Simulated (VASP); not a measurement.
# In2Sb (P1) in VASP: single point with PBEsol

Aim: the single point of In2Sb with PBEsol.

Everything below comes from runs of VASP 6.6.1. Logs are shortened: lines on timing, memory, paths and dates and some standing lists are left out, and cuts for length are marked.

## Step 1: The cell of the first run

The typed cell holds 6 atoms: a = 5.380 Å, b = 5.235 Å, c = 6.769 Å, α = 89.28°, β = 91.89°, γ = 119.48°.

## Step 2: Single point, PBEsol

File INCAR:

```
ALGO = Fast
EDIFF = 1E-6
ENCUT = 520
GGA = PS
ISIF = 2
ISMEAR = 0
LASPH = T
LCHARG = T
LELF = T
LREAL = F
LVHAR = T
LWAVE = F
NBANDS = 40
NELM = 100
PREC = Accurate
SIGMA = 0.1
```

File KPOINTS:

```
k-points
0
Gamma
  6 6 4
```

File POSCAR:

```
In2Sb
1.0
    5.3792242886      0.0665854592     -0.0890955803
   -2.6319474451      4.5246579374      0.0332282559
   -0.1113309177     -0.0163326838      6.7676131150
In Sb
4 2
Direct
    0.6481520094      0.3217328887      0.2592603316
    0.3408916731      0.6889768391      0.7489397892
    0.0039596329     -0.0172127848      0.5043807197
   -0.0001598438      0.0125958985     -0.0128683433
    0.6709838461      0.3524006150      0.7490176419
    0.3359372039      0.6577829251      0.2627146775
```

Potentials or basis: VASP PAW PBE potentials, release 64 (In_d, Sb).

Command:

```bash
cat potpaw_PBE.64/In_d/POTCAR potpaw_PBE.64/Sb/POTCAR > POTCAR
mpirun -np 1 vasp_std > vasp.out
```

OUTCAR:

```text
EDIFF = 1E-6
   ENCUT = 520
   GGA = PS
   ISIF = 2
   ISMEAR = 0
   LASPH = T
   LREAL = F
   NELM = 100
   PREC = Accurate

 ion  position               nearest neighbor table
   1  0.648  0.322  0.259-   6 2.97   6 3.03   6 3.22   5 3.32   3 3.44   5 3.46   3 3.49   4 3.50
                             3 3.55   4 3.59   4 3.66
   2  0.341  0.689  0.749-   5 3.02   5 3.06   5 3.14   6 3.30   3 3.30   4 3.44   6 3.48   4 3.49
                             4 3.49   3 3.57   3 3.61
   3  0.004  0.983  0.504-   4 3.27   2 3.30   5 3.33   1 3.44   6 3.47   6 3.49   1 3.49   6 3.49
                             5 3.50   4 3.50   1 3.55   2 3.57   2 3.61   5 3.66
   4  1.000  0.013  0.987-   3 3.27   5 3.41   5 3.42   2 3.44   6 3.48   2 3.49   2 3.49   3 3.50
                             1 3.50   5 3.58   1 3.59   6 3.63   1 3.66   6 3.68
   5  0.671  0.352  0.749-   2 3.02   2 3.06   2 3.14   1 3.32   3 3.33   4 3.41   4 3.42   1 3.46
                             3 3.50   4 3.58   3 3.66
   6  0.336  0.658  0.263-   1 2.97   1 3.03   1 3.22   2 3.30   3 3.47   4 3.48   2 3.48   3 3.49
                             3 3.49   4 3.63   4 3.68

  LATTYP: Found a triclinic cell.
 ALAT       =     5.3803741127
 B/A-ratio  =     0.9729017750
 C/A-ratio  =     1.2580070352
 COS(alpha) =     0.0125313944
 COS(beta)  =     0.0330316952
 COS(gamma) =     0.4921009859

  Lattice vectors:

 A1 = (   5.3792242886,   0.0665854592,  -0.0890955803)
 A2 = (   2.6319474451,  -4.5246579374,  -0.0332282559)
 A3 = (   0.1113309177,   0.0163326838,  -6.7676131150)

Analysis of symmetry for initial positions (statically):
=====================================================================
 Subroutine PRICEL returns:
 Original cell was already a primitive cell.

 Routine SETGRP: Setting up the symmetry group for a
 triclinic supercell.

 Subroutine GETGRP returns: Found  1 space group operations
 (whereof  1 operations were pure point group operations)
 out of a pool of  2 trial point group operations.

The static configuration has the point symmetry C_1 .

Analysis of symmetry for dynamics (positions and initial velocities):
=====================================================================
 Subroutine PRICEL returns:
 Original cell was already a primitive cell.

 Routine SETGRP: Setting up the symmetry group for a
 triclinic supercell.

 Subroutine GETGRP returns: Found  1 space group operations
 (whereof  1 operations were pure point group operations)
 out of a pool of  2 trial point group operations.

The dynamic configuration has the point symmetry C_1 .

 Subroutine INISYM returns: Found  1 space group operations
 (whereof  1 operations are pure point group operations),
 and found     1 'primitive' translations

----------------------------------------------------------------------------------------

                                     Primitive cell

  volume of cell :     165.8579

  direct lattice vectors                    reciprocal lattice vectors
     5.379224289  0.066585459 -0.089095580     0.184625942  0.107370823  0.003296322
    -2.631947445  4.524657937  0.033228256    -0.002708158  0.219432313  0.000485018
    -0.111330918 -0.016332684  6.767613115     0.002443896  0.000336147  0.147803598

  length of vectors
     5.380374113  5.234575524  6.768548486     0.213602663  0.219449559  0.147824184

  position of ions in fractional coordinates (direct lattice)
     0.648152009  0.321732889  0.259260332
     0.340891673  0.688976839  0.748939789
     0.003959633  0.982787215  0.504380720
     0.999840156  0.012595899  0.987131657
     0.670983846  0.352400615  0.749017642
     0.335937204  0.657782925  0.262714678

  ion indices of the primitive-cell ions
   primitive index   ion index
                 1           1
                 2           2
                 3           3
                 4           4
                 5           5
                 6           6

----------------------------------------------------------------------------------------

 KPOINTS: k-points

Automatic generation of k-mesh.
 Grid dimensions read from file:
 generate k-points for:    6    6    4

 Generating k-lattice:

  Cartesian coordinates                     Fractional coordinates (reciprocal lattice)
     0.030770990  0.017895137  0.000549387     0.166666667  0.000000000 -0.000000000
    -0.000451360  0.036572052  0.000080836    -0.000000000  0.166666667  0.000000000
     0.000610974  0.000084037  0.036950900    -0.000000000  0.000000000  0.250000000

  Length of vectors
     0.035600444  0.036574927  0.036956046

  Shift w.r.t. Gamma in fractional coordinates (k-lattice)
     0.000000000  0.000000000  0.000000000

 Subroutine IBZKPT returns following result:
 ===========================================

 Found     76 irreducible k-points:

 Following reciprocal coordinates:
            Coordinates               Weight
  0.000000  0.000000  0.000000      1.000000
  0.166667  0.000000  0.000000      2.000000
  0.333333  0.000000  0.000000      2.000000
  0.500000  0.000000 -0.000000      1.000000
 -0.000000  0.166667  0.000000      2.000000
  0.166667  0.166667  0.000000      2.000000
[... 16 lines left out ...]
  0.333333  0.000000  0.250000      2.000000
  0.500000  0.000000  0.250000      2.000000
 [... further k-points ...]
   k-points           NKPTS =     76   k-points in BZ     NKDIM =     76   number of bands    NBANDS=     40
   number of dos      NEDOS =    301   number of ions     NIONS =      6
   total plane-waves  NPLWV =  80000
   dimension x,y,z NGX =    40 NGY =   40 NGZ =   50
   dimension x,y,z NGXF=    80 NGYF=   80 NGZF=  100
   ions per type =               4   2
   NGX,Y,Z   is equivalent  to a cutoff of  12.36, 12.70, 12.28 a.u.
   NGXF,Y,Z  is equivalent  to a cutoff of  24.72, 25.41, 24.56 a.u.
 SYSTEM =  unknown system
   PREC   = accura    normal or accurate (medium, high low for compatibility)
   ISTART =      0    job   : 0-new  1-cont  2-samecut
   ICHARG =      2    charge: 1-file 2-atom 10-const
   ISPIN  =      1    spin polarized calculation?
   LNONCOLLINEAR =      F non collinear calculations
   LSORBIT =      F    spin-orbit coupling
   LASPH  =      T    aspherical Exc in radial PAW
   ENCUT  =  520.0 eV  38.22 Ry    6.18 a.u.  10.00  9.73 12.59*2*pi/ulx,y,z
   NELM   =    100;   NELMIN=  2; NELMDL= -5     # of ELM steps
   EDIFF  = 0.1E-05   stopping-criterion for ELM
   LREAL  =      F    real-space projection
   EDIFFG = 0.1E-04   stopping-criterion for IOM
   NSW    =      0    number of steps for IOM
   IBRION =     -1    ionic relax: 0-MD 1-quasi-New 2-CG
   NFREE  =      0    steps in history (QN), initial steepest desc. (CG)
   ISIF   =      2    stress and relaxation
   ISYM   =      2    0-nonsym 1-usesym 2-fastsym
   POTIM  = 0.5000    time-step for ionic-motion
   TEBEG  =    0.0;   TEEND  =   0.0 temperature during run
   PSTRESS=    0.0 pullay stress
   NELECT =      62.0000    total number of electrons
   NUPDOWN=      -1.0000    fix difference up-down
   EMIN   =  10.00;   EMAX   =-10.00  energy-range for DOS
   EFERMI =   0.00;   METHOD = LEGACY
   ISMEAR =     0;   SIGMA  =   0.10  broadening in eV -4-tet -1-fermi 0-gaus
   EFERMI_NEDOS =   21; number of points for ismear=-14 and -15
   IALGO  =     68    algorithm
   IMIX   =      4    mixing-type and parameters
     AMIX     =   0.40;   BMIX     =  1.00
     AMIX_MAG =   1.60;   BMIX_MAG =  1.00
  volume/ion in A,a.u.               =      27.64       186.54
  Fermi-wavevector in a.u.,A,eV,Ry     =   1.179306  2.228566 18.922486  1.390764
  Thomas-Fermi vector in A             =   2.315620
   LORBIT       =      0    0 simple, 1 ext, 2 COOP (PROOUT), +10 PAW based schemes
   GGA     = PS    functional components
   LHFCALC =     F    Hartree Fock is set to
   AEXX    =    0.0000 exact exchange contribution
   IVDW    =     0    specifies the selected vdW correction
   LEPSILON=     F    determine dielectric tensor
   LRPA    =     F    only Hartree local field effects (RPA)
 non-spin polarized calculation
 RMM-DIIS sequential band-by-band and
 Gauss-broadening in eV      SIGMA  =   0.10
  energy-cutoff  :      520.00
  volume of cell :      165.86
 maximum number of plane-waves:      4491
   NGX = 19   NGY = 19   NGZ = 25

 number of electron      61.9999994 magnetization

 Free energy of the ion-electron system (eV)
  ---------------------------------------------------
  ext. energy  EPLUGINS =         0.00000000
  ---------------------------------------------------
  free energy    TOTEN  =       -20.85274581 eV

  energy without entropy =      -20.83300098  energy(sigma->0) =      -20.84287339

 E-fermi :   7.1914     XC(G=0): -10.1440

 val. band max:        7.1832054037   @ k =  -0.3333   0.3333  -0.0000
 cond. band min:       7.1981083512   @ k =   0.3333   0.1667   0.2500
 fundamental gap:      0.0149029475
 Fermi energy:         7.1913741898

 k-point     1 :       0.0000    0.0000    0.0000
  band No.  band energies     occupation
      1      -7.4968      2.00000
      2      -7.4873      2.00000
      3      -7.4720      2.00000
      4      -7.4468      2.00000
      5      -7.4389      2.00000
      6      -7.4047      2.00000
[... 32 lines left out ...]
     39       9.7579      0.00000
     40      10.4657      0.00000

 k-point     2 :       0.1667    0.0000    0.0000
  band No.  band energies     occupation
      1      -7.4944      2.00000
      2      -7.4845      2.00000
      3      -7.4673      2.00000
      4      -7.4382      2.00000
      5      -7.4237      2.00000
      6      -7.4004      2.00000
[... 32 lines left out ...]
     39      10.5542      0.00000
     40      10.8078      0.00000

 k-point     3 :       0.3333    0.0000    0.0000
  band No.  band energies     occupation
      1      -7.4925      2.00000
      2      -7.4719      2.00000
      3      -7.4557      2.00000
      4      -7.4213      2.00000
      5      -7.4139      2.00000
      6      -7.3874      2.00000
[... 32 lines left out ...]
     39      11.6630      0.00000
     40      11.9861      0.00000

 k-point     4 :       0.5000    0.0000   -0.0000
  band No.  band energies     occupation
      1      -7.4924      2.00000
      2      -7.4696      2.00000
      3      -7.4426      2.00000
      4      -7.4190      2.00000
      5      -7.4044      2.00000
      6      -7.3727      2.00000
[... 32 lines left out ...]
     39      11.7304      0.00000
     40      12.4526      0.00000
[... 772 lines left out ...]
     39      11.0012      0.00000
     40      12.0203      0.00000

 k-point    23 :       0.3333    0.0000    0.2500
  band No.  band energies     occupation
      1      -7.4786      2.00000
      2      -7.4644      2.00000
      3      -7.4353      2.00000
      4      -7.4226      2.00000
      5      -7.4148      2.00000
      6      -7.3804      2.00000
[... 32 lines left out ...]
     39      11.2463      0.00000
     40      11.5510      0.00000

 k-point    24 :       0.5000    0.0000    0.2500
  band No.  band energies     occupation
      1      -7.4757      2.00000
      2      -7.4646      2.00000
      3      -7.4260      2.00000
      4      -7.4119      2.00000
      5      -7.4035      2.00000
      6      -7.3827      2.00000
[... 32 lines left out ...]
     39      11.2563      0.00000
     40      11.6404      0.00000

 [... further k-points ...]

------------------------ aborting loop because EDIFF is reached ----------------------------------------

  FORCE on cell =-STRESS in cart. coord.  units (eV):
  Direction    XX          YY          ZZ          XY          YZ          ZX
  --------------------------------------------------------------------------------------
  -------------------------------------------------------------------------------------
  Total       -0.8020194     -1.1506890     -2.6005192      0.0482851      0.0282755      0.6131298
  in kB       -7.7474572    -11.1155847    -25.1208542      0.4664307      0.2731400      5.9227955
  external PRESSURE =     -14.6612987 kB  Pullay stress =       0.0000000 kB

 VOLUME and BASIS-vectors are now :
 -----------------------------------------------------------------------------
  energy-cutoff  :      520.00
  volume of cell :      165.86
      direct lattice vectors                 reciprocal lattice vectors
     5.379224289  0.066585459 -0.089095580     0.184625942  0.107370823  0.003296322
    -2.631947445  4.524657937  0.033228256    -0.002708158  0.219432313  0.000485018
    -0.111330918 -0.016332684  6.767613115     0.002443896  0.000336147  0.147803598

 POSITION                                       TOTAL-FORCE (eV/Angst)
 -----------------------------------------------------------------------------------
      2.61091      1.49465      1.70752         0.360004      0.078632     -0.100275
     -0.06300      3.12785      5.06106        -0.027445     -0.214073      0.053882
     -2.62150      4.43880      3.44576        -0.100396      0.110063     -0.203376
      5.23531      0.10744      6.59186        -0.008776      0.028637      0.221694
      2.59848      1.62694      5.02099         0.093543     -0.025960      0.183365
      0.04658      2.99432      1.76988        -0.316930      0.022699     -0.155291
 -----------------------------------------------------------------------------------
    total drift:                               -0.000595     -0.000436     -0.000905

  FREE ENERGIE OF THE ION-ELECTRON SYSTEM (eV)
  ---------------------------------------------------
  free  energy   TOTEN  =       -20.8527458052 eV

  energy  without entropy=      -20.8330009763  energy(sigma->0) =      -20.84287339
```

Run time: 5 min. Hardware: 1 thread of Intel Xeon 6975P-C (Granite Rapids), shared host; peak memory 0.54 GiB.

Results:

| Quantity | Value |
| --- | --- |
| Free energy | -20.8527 eV |
| Pressure | -1.5 GPa |
| Largest force | 0.382 eV/Å |
| Band gap on the k mesh | zero (bands 31 and 32 overlap by 1.59 eV) |

Forces on the atoms (eV/Å):
```
In   0.360  0.079 -0.100
In  -0.027 -0.214  0.054
In  -0.100  0.110 -0.203
In  -0.009  0.029  0.222
Sb   0.094 -0.026  0.183
Sb  -0.317  0.023 -0.155
```

Levels at points of the mesh, in eV from the Fermi level:
```csv
k point,band 28,band 29,band 30,band 31,band 32,band 33,band 34,band 35
"(0.00, 0.00, 0.00)",-1.94,-1.69,-1.40,-0.69,-0.38,-0.23,0.16,0.70
"(0.50, 0.00, 0.00)",-3.76,-1.79,-1.55,-0.91,1.36,1.79,2.43,3.39
"(0.00, 0.50, 0.00)",-3.64,-1.87,-1.73,-1.19,1.21,1.71,2.37,3.58
"(0.50, 0.50, 0.00)",-3.57,-1.82,-1.63,-1.15,1.18,1.64,2.54,3.37
"(0.00, 0.00, 0.50)",-1.96,-1.87,-1.64,-1.32,-0.96,-0.47,-0.30,-0.23
"(0.50, 0.00, 0.50)",-3.04,-1.07,-0.64,0.20,0.46,2.38,2.63,2.80
"(0.00, 0.50, 0.50)",-3.10,-0.79,-0.70,0.30,0.37,2.24,2.35,2.74
"(0.50, 0.50, 0.50)",-3.08,-0.91,-0.70,0.21,0.52,2.25,2.31,2.73
```

Caveat: the PAW data sets were made with another functional, which shifts forces and pressure a little; spin-orbit coupling is left out, which moves the levels of the heavy elements.
